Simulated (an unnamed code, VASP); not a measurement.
## Two plane-wave programs on Ir

The input INCAR:

```
SYSTEM = Ir
PREC     = Accurate       ! precision mode
ENCUT    = 400            ! plane-wave cutoff, eV
EDIFF    = 1E-6           ! SCF threshold, eV
ISMEAR   = -1             ! smearing method
SIGMA    = 0.01           ! smearing width, eV
LREAL    = .FALSE.        ! projectors in reciprocal space
LASPH    = .TRUE.         ! aspherical terms in the spheres
NELM     = 200            ! most SCF steps
ALGO     = Normal         ! electronic algorithm
ISIF     = 2              ! what is computed and relaxed
LWAVE    = .FALSE.        ! write WAVECAR
LCHARG   = .FALSE.        ! write CHGCAR
ISPIN    = 2              ! spin polarisation
MAGMOM   = 3              ! initial moments
LORBIT   = 11             ! projections on sites
LMAXMIX  = 4              ! l up to which the mixer works
GGA      = RP             ! functional
NBANDS   = 14             ! bands
ISYM     = 0            
GGA_COMPAT= .FALSE.
```

Contents of KPOINTS:

```
Automatic mesh
0
G
  1 1 1
  0 0 0
```

Contents of POSCAR:

```
Ir
1.0
   14.0000000000      0.0000000000      0.0000000000
    0.0000000000     14.4000000000      0.0000000000
    0.0000000000      0.0000000000     14.8000000000
Ir
1
Direct
    0.5000000000      0.5000000000      0.5000000000
```

Input for the unnamed code:

```yaml
crystal:
  lattice:
    - [14.0, 0.0, 0.0]
    - [0.0, 14.4, 0.0]
    - [0.0, 0.0, 14.8]
  atoms:
    - { symbol: Ir, position: [0.5, 0.5, 0.5], spin: 3.0 }
  symmetry: { detect: false, time_reversal: true }
hamiltonian:
  xc: rpbe
  pseudopotentials:
    kind: paw
    paw:
      Ir: "pseudopotentials/Ir.paw"
basis:
  ecutwfc: 420
  fft_grid_basis: typed
kpoints:
  mp_grid: { grid: [1, 1, 1], shift: [0, 0, 0] }
magnetization:
  spin_polarized: true
scf:
  occupations: { method: fermi_dirac, width: 0.01 }
```

Alike in both runs: task single point; functional RPBE; k mesh 1 × 1 × 1; occupations fermi-dirac, width 0.01 eV; collinear spin.

```csv
,VASP,unnamed code
version,VASP 6.6.1,unnamed code
potentials or method,"VASP PAW PBE potentials, release 64 (Ir), cutoff 400 eV","plane waves (420 eV) with PAW, scalar-relativistic"
valence electrons in the cell,9,17
```

|  | VASP | unnamed code | unnamed code less VASP |
| --- | --- | --- | --- |
| net moment per atom (μB) | 3.00 | 3.00 | 0.000 |
| size of the moment on the site where the two differ most (μB) | 2.39 | 3.00 | +0.613 |

VASP's potentials were made for PBE, not for RPBE. Site moments also hang on the region over which each program counts them. VASP's potentials hold 9 valence electrons a cell and the unnamed code's 17, so a difference there can come from the potentials and not from the codes.

Spin-orbit coupling is off throughout.

Cost of the runs:

|  | unnamed code | VASP |
| --- | --- | --- |
| wall time | 57 s | not given |
| run on | 4 threads | 1 core |
| processor | Arm Neoverse V1 | Intel Xeon Platinum 8488C (Sapphire Rapids) |
| launch command | `dft run input.yaml --threads 4 --pin off --max-ram 8192MiB --backend cpu --events-out ev --progress --plain --runs-dir out` | `mpirun -np 1 vasp_gam > vasp.out` |

Each time is that of a single run on a host shared with other jobs, which can slow it. A run may also have computed things that aren't shown. The unnamed code was a development build. These times show the scale of the cost.
